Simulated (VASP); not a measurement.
Set up this calculation in VASP 6.6.1, as the native input.

```
Task                   : single point
Functional             : r2SCAN
Potentials or basis    : VASP PAW PBE potentials, release 64 (Cu, I)
Cutoff                 : 520 eV
k mesh                 : 6 × 6 × 6
Occupations            : gaussian, width 0.01 eV
Spin                   : no spin polarisation
Dipole correction      : no
Further INCAR settings : ALGO = Normal; EDIFF = 1e-07; NBANDS = 16
```

CuI:

```
CELL_PARAMETERS angstrom
3.07193 3.07193 0.00000
-3.07193 3.07193 0.00000
0.00000 3.07193 2.97556
ATOMIC_POSITIONS crystal
Cu 0.75000 0.25000 0.50000
I 0.00000 0.00000 0.00000
```

This cell differs from its parent crystal: in-plane strain +0.02.

These files were run (other wordings do the same):

POSCAR

```
CuI
1.0
    3.0719311101      3.0719311101      0.0000000000
   -3.0719311101      3.0719311101      0.0000000000
    0.0000000000      3.0719311101      2.9755568008
Cu I
1 1
Direct
    0.7500000000      0.2500000000      0.5000000000
    0.0000000000      0.0000000000      0.0000000000
```

INCAR.step1

```
SYSTEM = CuI
PREC = Accurate
ENCUT = 520
ISMEAR = 0
SIGMA = 0.01
LREAL = .FALSE.
LASPH = .TRUE.
NELM = 60
NBANDS = 16
GGA = PE
ALGO = Normal
EDIFF = 1E-4
LWAVE = .TRUE.
LCHARG = .FALSE.
```

INCAR.step2

```
SYSTEM = CuI
PREC = Accurate
ENCUT = 520
EDIFF = 1E-7
ISMEAR = 0
SIGMA = 0.01
LREAL = .FALSE.
LASPH = .TRUE.
NELM = 60
ALGO = Normal
ISIF = 2
LWAVE = .FALSE.
LCHARG = .FALSE.
METAGGA = R2SCAN
LMIXTAU = .TRUE.
NBANDS = 16
ISTART = 1
```

KPOINTS

```
regular mesh
0
G
  6 6 6
  0 0 0
```

Potentials or basis: VASP PAW PBE potentials, release 64 (Cu, I).

Run with:

```console
$ cat potpaw_PBE.64/Cu/POTCAR potpaw_PBE.64/I/POTCAR > POTCAR
$ cp INCAR.step1 INCAR
$ mpirun -np 1 vasp_std > vasp.out
$ cp INCAR.step2 INCAR
$ mpirun -np 1 vasp_std > vasp.out
```

Results of the run:

```
Pressure               : -1.2 GPa
Band gap on the k mesh : 1.56 eV
```

Caveat: the cell differs from its parent crystal (in-plane strain +0.02); the PAW data sets were made with another functional, which shifts forces and pressure a little; spin-orbit coupling is left out, which moves the levels of the heavy elements.

It took 2.2 min on 1 thread of Oxide Virtual Turin-like Processor (shared host), peak memory 0.17 GiB.
